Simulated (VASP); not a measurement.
# HgTe (F-43m) in VASP: electric field gradients with PBE

Aim: the electric field gradients of HgTe with PBE.

Everything below comes from runs of VASP 6.6.1. Logs are shortened: lines on timing, memory, paths and dates and some standing lists are left out, and cuts for length are marked.

## 1. The cell of the first run

It takes space group F-43m (No. 216, cubic). Conventional cell: a = 6.447 Å, b = 6.447 Å, c = 6.447 Å, α = 90.00°, β = 90.00°, γ = 90.00°. Within 3.7 Å of Hg (site symmetry -43m) lie 4 Te at 2.79 Å. Te (site symmetry -43m) has 4 Hg at 2.79 Å within 3.7 Å.

## 2. Electric field gradients, PBE

The input, INCAR:

```
  ALGO = Normal
  EDIFF = 1E-8
  ENCUT = 400
  GGA = PE
  GGA_COMPAT = F
  ISIF = 2
  ISMEAR = -1
  LASPH = T
  LCHARG = F
  LEFG = T
  LREAL = F
  LWAVE = F
  NBANDS = 16
  NELM = 120
  PREC = Accurate
  SIGMA = 0.05
```

The input, KPOINTS:

```
k-points
0
Gamma
  13 13 13
```

The input, POSCAR:

```
HgTe
1.0
    0.0000000000      3.2235000000      3.2235000000
    3.2235000000      0.0000000000      3.2235000000
    3.2235000000      3.2235000000      0.0000000000
Hg Te
1 1
Direct
    0.0000000000      0.0000000000      0.0000000000
    0.2500000000      0.2500000000      0.2500000000
```

Potentials or basis: VASP PAW PBE potentials, release 64 (Hg, Te).

Run with:

```
> cat potpaw_PBE.64/Hg/POTCAR potpaw_PBE.64/Te/POTCAR > POTCAR
> mpirun -np 1 vasp_std > vasp.out
```

OUTCAR:

```text
EDIFF = 1E-8
   ENCUT = 400
   GGA = PE
   ISIF = 2
   ISMEAR = -1
   LASPH = T
   LREAL = F
   NELM = 120
   PREC = Accurate

 ion  position               nearest neighbor table
   1  0.000  0.000  0.000-   2 2.79   2 2.79   2 2.79   2 2.79
   2  0.250  0.250  0.250-   1 2.79   1 2.79   1 2.79   1 2.79

  LATTYP: Found a face centered cubic cell.
 ALAT       =     6.4470000000

  Lattice vectors:

 A1 = (   0.0000000000,   3.2235000000,   3.2235000000)
 A2 = (   3.2235000000,   0.0000000000,   3.2235000000)
 A3 = (   3.2235000000,   3.2235000000,   0.0000000000)

Analysis of symmetry for initial positions (statically):
=====================================================================
 Subroutine PRICEL returns:
 Original cell was already a primitive cell.

 Routine SETGRP: Setting up the symmetry group for a
 face centered cubic supercell.

 Subroutine GETGRP returns: Found 24 space group operations
 (whereof 24 operations were pure point group operations)
 out of a pool of 48 trial point group operations.

The static configuration has the point symmetry T_d .

Analysis of symmetry for dynamics (positions and initial velocities):
=====================================================================
 Subroutine PRICEL returns:
 Original cell was already a primitive cell.

 Routine SETGRP: Setting up the symmetry group for a
 face centered cubic supercell.

 Subroutine GETGRP returns: Found 24 space group operations
 (whereof 24 operations were pure point group operations)
 out of a pool of 48 trial point group operations.

The dynamic configuration has the point symmetry T_d .

 Subroutine INISYM returns: Found 24 space group operations
 (whereof 24 operations are pure point group operations),
 and found     1 'primitive' translations

----------------------------------------------------------------------------------------

                                     Primitive cell

  volume of cell :      66.9905

  direct lattice vectors                    reciprocal lattice vectors
     0.000000000  3.223500000  3.223500000    -0.155110904  0.155110904  0.155110904
     3.223500000  0.000000000  3.223500000     0.155110904 -0.155110904  0.155110904
     3.223500000  3.223500000  0.000000000     0.155110904  0.155110904 -0.155110904

  length of vectors
     4.558717418  4.558717418  4.558717418     0.268659967  0.268659967  0.268659967

  position of ions in fractional coordinates (direct lattice)
     0.000000000  0.000000000  0.000000000
     0.250000000  0.250000000  0.250000000

  ion indices of the primitive-cell ions
   primitive index   ion index
                 1           1
                 2           2

----------------------------------------------------------------------------------------

 KPOINTS: k-points

Automatic generation of k-mesh.
 Grid dimensions read from file:
 generate k-points for:   13   13   13

 Generating k-lattice:

  Cartesian coordinates                     Fractional coordinates (reciprocal lattice)
    -0.011931608  0.011931608  0.011931608     0.076923077  0.000000000  0.000000000
     0.011931608 -0.011931608  0.011931608     0.000000000  0.076923077  0.000000000
     0.011931608  0.011931608 -0.011931608     0.000000000  0.000000000  0.076923077

  Length of vectors
     0.020666151  0.020666151  0.020666151

  Shift w.r.t. Gamma in fractional coordinates (k-lattice)
     0.000000000  0.000000000  0.000000000

 Subroutine IBZKPT returns following result:
 ===========================================

 Found     84 irreducible k-points:

 Following reciprocal coordinates:
            Coordinates               Weight
  0.000000  0.000000  0.000000      1.000000
  0.076923  0.000000  0.000000      8.000000
  0.153846  0.000000  0.000000      8.000000
  0.230769  0.000000  0.000000      8.000000
  0.307692  0.000000  0.000000      8.000000
  0.384615  0.000000  0.000000      8.000000
[... 16 lines left out ...]
  0.384615  0.153846  0.000000     24.000000
  0.461538  0.153846  0.000000     24.000000
 [... further k-points ...]
   k-points           NKPTS =     84   k-points in BZ     NKDIM =     84   number of bands    NBANDS=     16
   number of dos      NEDOS =    301   number of ions     NIONS =      2
   total plane-waves  NPLWV =  27000
   dimension x,y,z NGX =    30 NGY =   30 NGZ =   30
   dimension x,y,z NGXF=    60 NGYF=   60 NGZF=   60
   ions per type =               1   1
   NGX,Y,Z   is equivalent  to a cutoff of  10.94, 10.94, 10.94 a.u.
   NGXF,Y,Z  is equivalent  to a cutoff of  21.88, 21.88, 21.88 a.u.
 SYSTEM =  unknown system
   PREC   = accura    normal or accurate (medium, high low for compatibility)
   ISTART =      0    job   : 0-new  1-cont  2-samecut
   ICHARG =      2    charge: 1-file 2-atom 10-const
   ISPIN  =      1    spin polarized calculation?
   LNONCOLLINEAR =      F non collinear calculations
   LSORBIT =      F    spin-orbit coupling
   LASPH  =      T    aspherical Exc in radial PAW
   ENCUT  =  400.0 eV  29.40 Ry    5.42 a.u.   7.43  7.43  7.43*2*pi/ulx,y,z
   NELM   =    120;   NELMIN=  2; NELMDL= -5     # of ELM steps
   EDIFF  = 0.1E-07   stopping-criterion for ELM
   LREAL  =      F    real-space projection
   EDIFFG = 0.1E-06   stopping-criterion for IOM
   NSW    =      0    number of steps for IOM
   IBRION =     -1    ionic relax: 0-MD 1-quasi-New 2-CG
   NFREE  =      0    steps in history (QN), initial steepest desc. (CG)
   ISIF   =      2    stress and relaxation
   ISYM   =      2    0-nonsym 1-usesym 2-fastsym
   POTIM  = 0.5000    time-step for ionic-motion
   TEBEG  =    0.0;   TEEND  =   0.0 temperature during run
   PSTRESS=    0.0 pullay stress
   NELECT =      18.0000    total number of electrons
   NUPDOWN=      -1.0000    fix difference up-down
   EMIN   =  10.00;   EMAX   =-10.00  energy-range for DOS
   EFERMI =   0.00;   METHOD = LEGACY
   ISMEAR =    -1;   SIGMA  =   0.05  broadening in eV -4-tet -1-fermi 0-gaus
   EFERMI_NEDOS =   21; number of points for ismear=-14 and -15
   IALGO  =     38    algorithm
   IMIX   =      4    mixing-type and parameters
     AMIX     =   0.40;   BMIX     =  1.00
     AMIX_MAG =   1.60;   BMIX_MAG =  1.00
  volume/ion in A,a.u.               =      33.50       226.04
  Fermi-wavevector in a.u.,A,eV,Ry     =   1.056399  1.996305 15.183815  1.115979
  Thomas-Fermi vector in A             =   2.191633
   LORBIT       =      0    0 simple, 1 ext, 2 COOP (PROOUT), +10 PAW based schemes
   GGA     = PE    functional components
   LHFCALC =     F    Hartree Fock is set to
   AEXX    =    0.0000 exact exchange contribution
   IVDW    =     0    specifies the selected vdW correction
   LEPSILON=     F    determine dielectric tensor
   LRPA    =     F    only Hartree local field effects (RPA)
 non-spin polarized calculation
  energy-cutoff  :      400.00
  volume of cell :       66.99
 maximum number of plane-waves:      1243
 NGX is ok and might be reduce to    30

 number of electron      17.9999993 magnetization

 Free energy of the ion-electron system (eV)
  ---------------------------------------------------
  ext. energy  EPLUGINS =         0.00000000
  ---------------------------------------------------
  free energy    TOTEN  =        -3.57252397 eV

  energy without entropy =       -3.57231081  energy(sigma->0) =       -3.57241739

 E-fermi :   3.2893     XC(G=0):  -8.7799

 val. band max:        3.1816956400   @ k =   0.0000   0.0000   0.0000
 cond. band min:       3.5919980576   @ k =   0.0769   0.0000   0.0000
 fundamental gap:      0.4103024177
 Fermi energy:         3.2893494855

 k-point     1 :       0.0000    0.0000    0.0000
  band No.  band energies     occupation
      1      -8.8631      2.00000
      2      -4.2190      2.00000
      3      -4.2190      2.00000
      4      -4.2190      2.00000
      5      -3.6793      2.00000
      6      -3.6793      2.00000
[... 8 lines left out ...]
     15      12.7456      0.00000
     16      12.7456      0.00000
[... 419 lines left out ...]
 k-point    24 :       0.4615    0.1538    0.0000
  band No.  band energies     occupation
      1      -8.2694      2.00000
      2      -4.0863      2.00000
      3      -4.0479      2.00000
      4      -3.7562      2.00000
      5      -3.6503      2.00000
      6      -3.5091      2.00000
[... 8 lines left out ...]
     15      12.7179      0.00000
     16      13.4534      0.00000

 [... further k-points ...]

------------------------ aborting loop because EDIFF is reached ----------------------------------------

  FORCE on cell =-STRESS in cart. coord.  units (eV):
  Direction    XX          YY          ZZ          XY          YZ          ZX
  --------------------------------------------------------------------------------------
  -------------------------------------------------------------------------------------
  Total        1.7284409      1.7284409      1.7284409      0.0000000      0.0000000      0.0000000
  in kB       41.3382518     41.3382518     41.3382518      0.0000000      0.0000000      0.0000000
  external PRESSURE =      41.3382518 kB  Pullay stress =       0.0000000 kB

 VOLUME and BASIS-vectors are now :
 -----------------------------------------------------------------------------
  energy-cutoff  :      400.00
  volume of cell :       66.99
      direct lattice vectors                 reciprocal lattice vectors
     0.000000000  3.223500000  3.223500000    -0.155110904  0.155110904  0.155110904
     3.223500000  0.000000000  3.223500000     0.155110904 -0.155110904  0.155110904
     3.223500000  3.223500000  0.000000000     0.155110904  0.155110904 -0.155110904

 POSITION                                       TOTAL-FORCE (eV/Angst)
 -----------------------------------------------------------------------------------
      0.00000      0.00000      0.00000        -0.000000     -0.000000     -0.000000
      1.61175      1.61175      1.61175         0.000000      0.000000      0.000000
 -----------------------------------------------------------------------------------
    total drift:                                0.000000      0.000000      0.000000

  FREE ENERGIE OF THE ION-ELECTRON SYSTEM (eV)
  ---------------------------------------------------
  free  energy   TOTEN  =        -3.5725239747 eV

  energy  without entropy=       -3.5723108100  energy(sigma->0) =       -3.57241739

 Electric field gradients (V/A^2)
---------------------------------------------------------------------
 ion       V_xx      V_yy      V_zz      V_xy      V_xz      V_yz
---------------------------------------------------------------------
   1      -0.000    -0.000    -0.000    -0.000    -0.000    -0.000
   2       0.000    -0.000    -0.000     0.000     0.000     0.000
---------------------------------------------------------------------

 Electric field gradients after diagonalization (V/A^2)
 (convention: |V_zz| > |V_xx| > |V_yy|)
----------------------------------------------------------------------
 ion       V_xx      V_yy      V_zz     asymmetry (V_yy - V_xx)/ V_zz
----------------------------------------------------------------------
   1       0.000     0.000    -0.001       0.000
   2      -0.000    -0.000     0.001       0.000
----------------------------------------------------------------------

           NMR quadrupolar parameters

 Cq : quadrupolar parameter    Cq=e*Q*V_zz/h
 eta: asymmetry parameters     (V_yy - V_xx)/ V_zz
 Q  : nuclear electric quadrupole moment in mb (millibarn)
----------------------------------------------------------------------
 ion       Cq(MHz)       eta       Q (mb)
----------------------------------------------------------------------
   1      -0.000       0.000       1.000
   2       0.000       0.000       1.000
----------------------------------------------------------------------
```

It took 95 s on 1 thread of Intel Xeon (Emerald Rapids), shared host; peak memory 0.21 GiB.

What came out:

| Property | Result |
| --- | --- |
| Free energy | -3.5725 eV |
| Pressure | 4.1 GPa |
| Band gap on the k mesh | zero (filled and empty bands touch) |
| Largest electric field gradient by atom | under 0.05 V/Å² on every atom |

Caveat: the cell stands under pressure; semilocal functionals underestimate gaps, and a narrow one can read as zero; spin-orbit coupling is left out, which moves the levels of the heavy elements.

The gap in the log of VASP goes by the Fermi energy; the results here count the filled bands.